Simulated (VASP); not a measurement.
# MnAs (F-43m) in VASP: notebook, part 2 of 2

VASP 6.6.1.

## Step 3: Single point, RPBE

This run uses another cell than the first one, of 19.30 Å³/atom.

The input, INCAR:

```
SYSTEM = MnAs
PREC     = Accurate       ! precision mode
ENCUT    = 500            ! plane-wave cutoff, eV
EDIFF    = 1E-6           ! SCF threshold, eV
ISMEAR   = -1             ! smearing method
SIGMA    = 0.0725         ! smearing width, eV
LREAL    = .False.        ! projectors in reciprocal space
LASPH    = .True.         ! aspherical terms in the spheres
NELM     = 120            ! most SCF steps
ALGO     = Normal         ! electronic algorithm
ISIF     = 2              ! what is computed and relaxed
LWAVE    = .False.        ! write WAVECAR
LCHARG   = .True.         ! write CHGCAR
GGA      = RP             ! functional
LELF     = .True.         ! ELF
LVHAR    = .True.       
NBANDS   = 16             ! bands
GGA_COMPAT= .False.
```

The input, KPOINTS:

```
regular mesh
0
Gamma
  6 6 6
  0 0 0
```

The input, POSCAR:

```
MnAs
1.0
    0.0000000000      2.6822894492      2.6822894492
    2.6822894492      0.0000000000      2.6822894492
    2.6822894492      2.6822894492      0.0000000000
Mn As
1 1
Direct
    0.0000000000      0.0000000000      0.0000000000
    0.2500000000      0.2500000000      0.2500000000
```

Potentials or basis: VASP PAW PBE potentials, release 64 (Mn_pv, As).

On the command line:

```
> cat potpaw_PBE.64/Mn_pv/POTCAR potpaw_PBE.64/As/POTCAR > POTCAR
> mpirun -np 1 vasp_std > vasp.out
```

OUTCAR:

```text
SYSTEM = MnAs
   PREC = Accurate
   ENCUT = 500
   EDIFF = 1E-6
   ISMEAR = -1
   LREAL = .False.
   LASPH = .True.
   NELM = 120
   ISIF = 2
   GGA = RP

 ion  position               nearest neighbor table
   1  0.000  0.000  0.000-   2 2.32   2 2.32   2 2.32   2 2.32
   2  0.250  0.250  0.250-   1 2.32   1 2.32   1 2.32   1 2.32

  LATTYP: Found a face centered cubic cell.
 ALAT       =     5.3645788984

  Lattice vectors:

 A1 = (   0.0000000000,   2.6822894492,   2.6822894492)
 A2 = (   2.6822894492,   0.0000000000,   2.6822894492)
 A3 = (   2.6822894492,   2.6822894492,   0.0000000000)

Analysis of symmetry for initial positions (statically):
=====================================================================
 Subroutine PRICEL returns:
 Original cell was already a primitive cell.

 Routine SETGRP: Setting up the symmetry group for a
 face centered cubic supercell.

 Subroutine GETGRP returns: Found 24 space group operations
 (whereof 24 operations were pure point group operations)
[... 150 lines left out ...]
  free energy    TOTEN  =       -11.85213559 eV

  energy without entropy =      -11.77898178  energy(sigma->0) =      -11.81555868

 E-fermi :   4.8008     XC(G=0): -10.2274

 val. band max:        4.7216911843   @ k =   0.3333   0.3333   0.0000
 cond. band min:       4.8058768726   @ k =   0.5000   0.5000   0.0000
 fundamental gap:      0.0841856883
 Fermi energy:         4.8008416884

 k-point     1 :       0.0000    0.0000    0.0000
  band No.  band energies     occupation
      1     -42.7359      2.00000
      2     -42.7359      2.00000
      3     -42.7359      2.00000
      4      -7.1272      2.00000
      5       2.2726      2.00000
      6       2.2726      2.00000
[... 281 lines left out ...]
      3     -42.7398      2.00000
      4      -5.2629      2.00000
      5       0.7734      2.00000
      6       2.1164      2.00000
[... 8 lines left out ...]
     15      15.6783      0.00000
     16      16.6687      0.00000

------------------------ aborting loop because EDIFF is reached ----------------------------------------

  FORCE on cell =-STRESS in cart. coord.  units (eV):
  Direction    XX          YY          ZZ          XY          YZ          ZX
  --------------------------------------------------------------------------------------
  -------------------------------------------------------------------------------------
  Total        0.0155958      0.0155958      0.0155958      0.0000000      0.0000000      0.0000000
  in kB        0.6473979      0.6473979      0.6473979      0.0000000      0.0000000      0.0000000
  external PRESSURE =       0.6473979 kB  Pullay stress =       0.0000000 kB

 VOLUME and BASIS-vectors are now :
 -----------------------------------------------------------------------------
  energy-cutoff  :      500.00
  volume of cell :       38.60
      direct lattice vectors                 reciprocal lattice vectors
     0.000000000  2.682289449  2.682289449    -0.186407921  0.186407921  0.186407921
     2.682289449  0.000000000  2.682289449     0.186407921 -0.186407921  0.186407921
     2.682289449  2.682289449  0.000000000     0.186407921  0.186407921 -0.186407921

 POSITION                                       TOTAL-FORCE (eV/Angst)
 -----------------------------------------------------------------------------------
      0.00000      0.00000      0.00000        -0.000000      0.000000      0.000000
      1.34114      1.34114      1.34114         0.000000     -0.000000     -0.000000
 -----------------------------------------------------------------------------------
    total drift:                                0.000000      0.000000      0.000000

  FREE ENERGIE OF THE ION-ELECTRON SYSTEM (eV)
  ---------------------------------------------------
  free  energy   TOTEN  =       -11.8521355908 eV

  energy  without entropy=      -11.7789817763  energy(sigma->0) =      -11.81555868
```

Run time: 10 s. Hardware: 1 thread of Intel Xeon (Emerald Rapids), shared host; peak memory 0.15 GiB.

What came out:

| Property | Result |
| --- | --- |
| Free energy | -11.8521 eV |
| Pressure | 0.1 GPa |
| Band gap on the k mesh | 0.04 eV (least direct gap 0.19 eV) |

Caveat: the smearing spreads over this small gap; the PAW data sets were made with another functional, which shifts forces and pressure a little. Spin polarisation is off, so any magnetic state and its effect on volume and gap are missing.

The gap in the log of VASP goes by the Fermi energy; the results here count the filled bands.